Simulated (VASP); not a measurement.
The system is Cu3I.

```
CELL_PARAMETERS angstrom
4.29096 0.00000 0.00000
0.00000 4.29096 0.00000
0.00000 0.00000 4.29096
ATOMIC_POSITIONS crystal
Cu 0.00000 0.50000 0.50000
Cu 0.50000 0.00000 0.50000
Cu 0.50000 0.50000 0.00000
I 0.00000 0.00000 0.00000
```

| Quantity | Value |
| --- | --- |
| Program | VASP 6.6.1 |
| Task | relaxation of cell and atoms |
| Functional | PBE |
| Potentials or basis | VASP PAW PBE potentials, release 64 (Cu, I) |
| Cutoff | 600 eV |
| k mesh | 4 × 4 × 4 |
| Occupations | gaussian, width 0.1 eV |
| Spin | no spin polarisation |

At the start: pressure -7.8 GPa; volume 19.75 Å³/atom.

Q: Where does the relaxation end?

A: Over 3 steps the energy falls by 84.7 meV/atom and the volume is 16.83 Å³/atom (-14.8 %); space group Pm-3m (No. 221, to 0.1 Å) before and after.

Step by step:
```tsv
step	energy change (eV)	largest force (eV/Å)	pressure (GPa)	volume (Å³)
1	0.0000	0.0000	-7.77	79.01
2	-0.3332	0.0000	-1.34	68.55
3	-0.3386	0.0000	-0.04	67.31
```

Final structure:
```
CELL_PARAMETERS angstrom
4.06786 0.00000 0.00000
0.00000 4.06786 0.00000
0.00000 0.00000 4.06786
ATOMIC_POSITIONS crystal
Cu 0.00000 0.50000 0.50000
Cu 0.50000 0.00000 0.50000
Cu 0.50000 0.50000 0.00000
I 0.00000 0.00000 0.00000
```

Timing: the PBE cell relaxation behind this (4 atoms in its input) took 97 s of wall time on one MPI rank of Intel Xeon Platinum 8259CL (Skylake/Cascade Lake). Command: `mpirun -np 1 vasp_std > vasp.out`. The host was shared with other jobs, which can slow a run.
